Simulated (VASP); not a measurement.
Runs of VASP 6.6.1 on ZrO2. The structure is that of space group P4_2/mnm (No. 136), or close to it. The cells are those of the table. 

| cell | gap on the mesh (eV) | pressure (GPa) | largest force (eV/Å) |
| --- | --- | --- | --- |
| a = 4.868, b = 4.868, c = 3.404 Å, 6 atoms | 3.85 | -10.3 | 0.22 |
| a = 4.868, b = 4.868, c = 3.306 Å, 6 atoms | 4.03 | -3.7 | 0.09 |
| a = 4.868, b = 4.868, c = 3.062 Å, 6 atoms | 4.37 | 19.8 | 0.76 |
| a = 4.868, b = 4.868, c = 3.159 Å, 6 atoms | (a) | (b) | 0.31 |

Alike in all rows: task single point; level r2SCAN; potentials or basis VASP PAW PBE potentials, release 64 (Zr_sv, O); no spin polarisation; k mesh 6 × 6 × 8; cutoff (eV) 660; smearing gaussian 0.05 eV.

Q: Fill in the values left out.

A: (a) 4.24; (b) 9.0.

Caveats: the PAW data sets were made with another functional, which shifts forces and pressure a little; the stress differs along the axes, from -19 to -6 GPa (at least some runs); the cell stands under tension (at least some runs); the stress differs along the axes, from 11 to 37 GPa (at least some runs); the stress differs along the axes, from 5 to 17 GPa (at least some runs).

A k mesh can miss the band edges, and the runs leave out spin-orbit coupling on Zr.

Timing: 4 timed runs behind this (r2SCAN single point; inputs of 6 atoms) took 14 to 18 min of wall time each, on one MPI rank of virtual AMD Turin. Launch command: `mpirun -np 1 vasp_std > vasp.out`. The hosts were shared with other jobs.
